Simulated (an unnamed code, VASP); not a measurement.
# B3As5 in VASP and in the unnamed code

File INCAR:

```
SYSTEM = B3As5
PREC = Accurate
ENCUT = 500
EDIFF = 1E-6
ISMEAR = 0
SIGMA = 0.1
LREAL = .FALSE.
LASPH = .TRUE.
NELM = 120
ALGO = Normal
ISIF = 2
LWAVE = .FALSE.
LCHARG = .FALSE.
GGA = PE
NBANDS = 27
GGA_COMPAT = .FALSE.
```

File KPOINTS:

```
regular mesh
0
G
  6 6 2
  0 0 0
```

File POSCAR:

```
B3As5
1.0
    3.4616344780      0.0000000000      0.0000000000
   -1.7308172390      2.9978633965      0.0000000000
    0.0000000000      0.0000000000     13.0032094752
B As
3 5
Direct
    0.3333333333      0.6666666667      0.0414322361
    0.6666666667      0.3333333333      0.2559725375
    0.0000000000      0.0000000000      0.7086983123
    0.0000000000      0.0000000000      0.9917066055
    0.3333333333      0.6666666667      0.2047401546
    0.6666666667      0.3333333333      0.4189978390
    0.3333333333      0.6666666667      0.7513372957
    0.0000000000      0.0000000000      0.5316150193
```

Input for the unnamed code:

```yaml
crystal:
  lattice:
    - [3.461634478, 0.0, 0.0]
    - [-1.730817239, 2.9978633965, 0.0]
    - [0.0, 0.0, 13.0032094752]
  atoms:
    - { symbol: B, position: [0.3333333333, 0.6666666667, 0.0414322361] }
    - { symbol: B, position: [0.6666666667, 0.3333333333, 0.2559725375] }
    - { symbol: B, position: [0.0, 0.0, 0.7086983123] }
    - { symbol: As, position: [0.0, 0.0, 0.9917066055] }
    - { symbol: As, position: [0.3333333333, 0.6666666667, 0.2047401546] }
    - { symbol: As, position: [0.6666666667, 0.3333333333, 0.418997839] }
    - { symbol: As, position: [0.3333333333, 0.6666666667, 0.7513372957] }
    - { symbol: As, position: [0.0, 0.0, 0.5316150193] }
basis:
  ecutwfc: 420
kpoints:
  mp_grid: { grid: [6, 6, 2] }
hamiltonian:
  xc: pbe
scf:
  occupations: { method: gaussian, width: 0.1 }
  lower_state_search: "off"
output:
  forces: true
  stress: true
  eigenvalues: true
```

Alike in both runs: task single point; functional PBE; k mesh 6 × 6 × 2; occupations gaussian, width 0.1 eV; no spin polarisation.

|  | VASP | unnamed code |
| --- | --- | --- |
| version | VASP 6.6.1 | unnamed code |
| potentials or method | VASP PAW PBE potentials, release 64 (B, As) | scalar-relativistic, plane waves, PAW |
| plane-wave cutoff (eV) | 500 | 420 |
| valence electrons in the cell | 34 | 84 |

```tsv
	VASP	unnamed code	unnamed code less VASP
gap on the k mesh at the Fermi level (eV)	none	none	-
pressure (GPa)	-0.1	-0.5	-0.41
traceless stress, the component that is largest in VASP (GPa)	0.01	0.06	+0.047
rms of the force components (eV/Å)	0.058	0.048	-0.0100
```

Atom by atom the forces differ by 0.019 eV/Å (rms over components). A gap of «none» marks a metal or a gap that the smearing closes. With one functional, cell and mesh, what is left measures potentials, basis and numerics. VASP's potentials hold 34 valence electrons a cell and the unnamed code's 84, so a difference there can come from the potentials and not from the codes.

How long it took:

|  | VASP | unnamed code |
| --- | --- | --- |
| wall time | not given | 4.2 s |
| run on | 1 core | 1 thread |
| processor | Intel Xeon 8259CL | Intel Xeon 6975P-C (Granite Rapids) |
| launch command | `mpirun -np 1 vasp_std > vasp.out` | `dft run input.yaml --threads 1 --pin off --max-ram 2560MiB --backend cpu --events-out ev --progress --plain --runs-dir out` |

Each time is that of a single run on a shared host, so it is rough. A time includes anything else that the run computed. The unnamed code was a development build.
